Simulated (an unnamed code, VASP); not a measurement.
**FeS2: VASP beside the unnamed code**

File POSCAR:

```
FeS2
1.0
    4.4308093748      0.0000000000      0.0000000000
    0.0000000000      5.4005596217      0.0000000000
    0.0000000000      0.0000000000      3.3792368391
Fe S
2 4
Direct
    0.5000000000      0.5000000000      0.5000000000
    0.0000000000      0.0000000000      0.0000000000
    0.2990463072      0.8778422783      0.5000000000
    0.7009536928      0.1221577217      0.5000000000
    0.2009536928      0.3778422783      0.0000000000
    0.7990463072      0.6221577217      0.0000000000
```

INCAR.step1

```
SYSTEM = FeS2
PREC     = Accurate       ! precision mode
ENCUT    = 660            ! plane-wave cutoff, eV
ISMEAR   = 0              ! smearing method
SIGMA    = 0.01           ! smearing width, eV
LREAL    = .FALSE.        ! projectors in reciprocal space
LASPH    = .TRUE.         ! aspherical terms in the spheres
NELM     = 120            ! most SCF steps
NBANDS   = 29             ! bands
GGA      = PE             ! functional
ALGO     = Normal         ! electronic algorithm
EDIFF    = 1E-5           ! SCF threshold, eV
LWAVE    = .TRUE.         ! write WAVECAR
LCHARG   = .FALSE.        ! write CHGCAR
GGA_COMPAT= .FALSE.
```

Contents of INCAR.step2:

```
SYSTEM = FeS2
PREC     = Accurate       ! precision mode
ENCUT    = 660            ! plane-wave cutoff, eV
EDIFF    = 1E-6           ! SCF threshold, eV
ISMEAR   = 0              ! smearing method
SIGMA    = 0.01           ! smearing width, eV
LREAL    = .FALSE.        ! projectors in reciprocal space
LASPH    = .TRUE.         ! aspherical terms in the spheres
NELM     = 120            ! most SCF steps
ALGO     = Normal         ! electronic algorithm
ISIF     = 2              ! what is computed and relaxed
LWAVE    = .FALSE.        ! write WAVECAR
LCHARG   = .FALSE.        ! write CHGCAR
METAGGA  = R2SCAN         ! meta-GGA
LMIXTAU  = .TRUE.       
NBANDS   = 29             ! bands
ISTART   = 1            
GGA_COMPAT= .FALSE.
```

KPOINTS

```
Automatic mesh
0
G
  6 4 6
  0 0 0
```

Input for the unnamed code:

```yaml
crystal:
  lattice:
    - [4.4308093748, 0.0, 0.0]
    - [0.0, 5.4005596217, 0.0]
    - [0.0, 0.0, 3.3792368391]
  atoms:
    - { symbol: Fe, position: [0.5, 0.5, 0.5] }
    - { symbol: Fe, position: [0.0, 0.0, 0.0] }
    - { symbol: S, position: [0.2990463072, 0.8778422783, 0.5] }
    - { symbol: S, position: [0.7009536928, 0.1221577217, 0.5] }
    - { symbol: S, position: [0.2009536928, 0.3778422783, 0.0] }
    - { symbol: S, position: [0.7990463072, 0.6221577217, 0.0] }
kpoints:
  mp_grid: { grid: [6, 4, 6] }
hamiltonian:
  xc: r2scan
scf:
  occupations: { method: fixed }
  n_extra_bands: 5
output:
  forces: true
  stress: true
  eigenvalues: true
```

Alike in both runs: task single point; functional r2SCAN; k mesh 6 × 4 × 6; no spin polarisation.

|  | VASP | unnamed code |
| --- | --- | --- |
| version | VASP 6.6.1 | unnamed code |
| potentials or method | VASP PAW PBE potentials, release 64 (Fe, S) | plane waves, PAW |
| plane-wave cutoff (eV) | 660 | 500 |
| occupations | gaussian, width 0.01 eV | fixed |
| valence electrons in the cell | 40 | 56 |

```tsv
	VASP	unnamed code	unnamed code less VASP
gap on the k mesh at the Fermi level (eV)	1.41	1.45	+0.040
pressure (GPa)	0.0	0.0	+0.03
traceless stress, the component that is largest in VASP (GPa)	-0.17	0.00	+0.175
rms of the force components (eV/Å)	0.033	0.000	-0.0327
```

VASP's potentials were made for PBE, not for r2SCAN. Atom by atom the forces differ by 0.033 eV/Å (rms over components). VASP's potentials hold 40 valence electrons a cell and the unnamed code's 56, so a difference there can come from the potentials and not from the codes.

Run times:

|  | VASP | unnamed code |
| --- | --- | --- |
| wall time | not given | 12 s |
| run on | 1 core | 2 threads |
| processor | virtual AMD Turin | Arm Neoverse V1 |
| launch command | `mpirun -np 1 vasp_std > vasp.out` | `dft run input.yaml --threads 2 --pin off --max-ram 3686MiB --backend cpu --events-out ev --progress --plain --runs-dir out` |

Each run was timed once on a shared host, so it is rough. A run may also have computed things that aren't shown. The unnamed code was a development build. These times show the scale of the cost.
